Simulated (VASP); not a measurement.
A run of VASP 6.6.1 is set up as follows.

INCAR

```
ALGO = Normal
EDIFF = 1E-6
ENCUT = 500
GGA = PE
GGA_COMPAT = F
ISIF = 2
ISMEAR = 0
LASPH = T
LCHARG = T
LELF = T
LREAL = F
LVHAR = T
LWAVE = F
NBANDS = 33
NELM = 120
PREC = Accurate
SIGMA = 0.1
```

File KPOINTS:

```
k-points
0
Gamma
  6 6 2
```

POSCAR

```
Ti3AlB3
1.0
    3.0844950773      0.0000000000      0.0000000000
   -1.5422475386      2.6712510948      0.0000000000
    0.0000000000      0.0000000000     10.3031076516
Ti Al B
3 1 3
Direct
    0.3333333333      0.6666666667      0.3139680410
    0.6666666667      0.3333333333      0.5584476438
    0.3333333333      0.6666666667      0.0059209528
    0.0000000000      0.0000000000      0.7862234969
    0.0000000000      0.0000000000      0.4424286162
    0.6666666667      0.3333333333      0.1557621428
    0.0000000000      0.0000000000      0.1552491066
```

Potentials or basis: VASP PAW PBE potentials, release 64 (Ti_sv, Al, B).

Run with:

```bash
$ cat potpaw_PBE.64/Ti_sv/POTCAR potpaw_PBE.64/Al/POTCAR potpaw_PBE.64/B/POTCAR > POTCAR
$ mpirun -np 1 vasp_std > vasp.out
```

**Question.** What does it give for the band gap on the k mesh?

**Answer.** Zero (bands 24 and 25 overlap by 1.16 eV).

**Question.** Estimate the largest force.

**Answer.** 0.036 eV/Å.

Forces on the atoms (eV/Å):
```
Ti   0.000  0.000 -0.036
Ti   0.000  0.000  0.005
Ti   0.000  0.000 -0.026
Al   0.000  0.000  0.000
B    0.000  0.000  0.019
B    0.000  0.000  0.017
B    0.000  0.000  0.021
```

Caveat: the k points lie up to 0.39 Å⁻¹ apart, too coarse for converged energies and pressures of a metal.

Time and hardware: the PBE single point behind this (7 atoms in its input) took 50 s (wall time) on one MPI rank of Intel Xeon 8481C. The host was shared with other jobs, which can slow a run.
